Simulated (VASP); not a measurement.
A run of VASP 6.6.1 is set up as follows.

Contents of POSCAR:

```
Hf3N4
1.0
    0.0000000000      4.5084941700      4.5084941700
    4.5084941700      0.0000000000      4.5084941700
    4.5084941700      4.5084941700      0.0000000000
Hf N
6 8
Direct
    0.1250000000      0.1250000000      0.6250000000
    0.1250000000      0.1250000000      0.1250000000
    0.7500000000      0.7500000000      0.7500000000
    0.1250000000      0.6250000000      0.1250000000
    0.5000000000      0.5000000000      0.5000000000
    0.6250000000      0.1250000000      0.1250000000
    0.3672131200      0.3672131200      0.8983606300
    0.3672131200      0.8983606300      0.3672131200
    0.8983606300      0.3672131200      0.3672131200
    0.3672131200      0.3672131200      0.3672131200
    0.8827868800      0.8827868800      0.8827868800
    0.3516393700      0.8827868800      0.8827868800
    0.8827868800      0.8827868800      0.3516393700
    0.8827868800      0.3516393700      0.8827868800
```

Contents of INCAR.step1:

```
SYSTEM = Hf3N4
ALGO = Normal ; EDIFF = 1E-5
ENCUT = 660 ; GGA = PE
GGA_COMPAT = .False. ; ISMEAR = 0
LASPH = .True. ; LCHARG = .False.
LREAL = .False. ; LWAVE = .True.
NBANDS = 63 ; NELM = 120
PREC = Accurate ; SIGMA = 0.1
```

INCAR.step2

```
SYSTEM = Hf3N4
ALGO = Normal ; EDIFF = 1E-6
ENCUT = 660 ; GGA_COMPAT = .False.
ISIF = 2 ; ISMEAR = 0
ISTART = 1 ; LASPH = .True.
LCHARG = .True. ; LELF = .True.
LMIXTAU = .True. ; LREAL = .False.
LVHAR = .True. ; LWAVE = .False.
METAGGA = R2SCAN ; NBANDS = 63
NELM = 120 ; PREC = Accurate
SIGMA = 0.1
```

File KPOINTS:

```
k-points
0
Gamma
  4 4 4
  0 0 0
```

Potentials or basis: VASP PAW PBE potentials, release 64 (Hf_pv, N).

Run with:

```bash
$ cat potpaw_PBE.64/Hf_pv/POTCAR potpaw_PBE.64/N/POTCAR > POTCAR
$ cp INCAR.step1 INCAR
$ mpirun -np 1 vasp_std > vasp.out
$ cp INCAR.step2 INCAR
$ mpirun -np 1 vasp_std > vasp.out
```

(1) What does it give for the largest force?

(2) Predict the pressure.

Results:

(1) 0.016 eV/Å.

(2) 0.0 GPa.

Caveat: the PAW data sets were made with another functional, which shifts forces and pressure a little.

The r2SCAN single point behind this (14 atoms in its input) took 18 min of wall time on one MPI rank of virtual AMD Turin. The host was shared, so the time is rough.
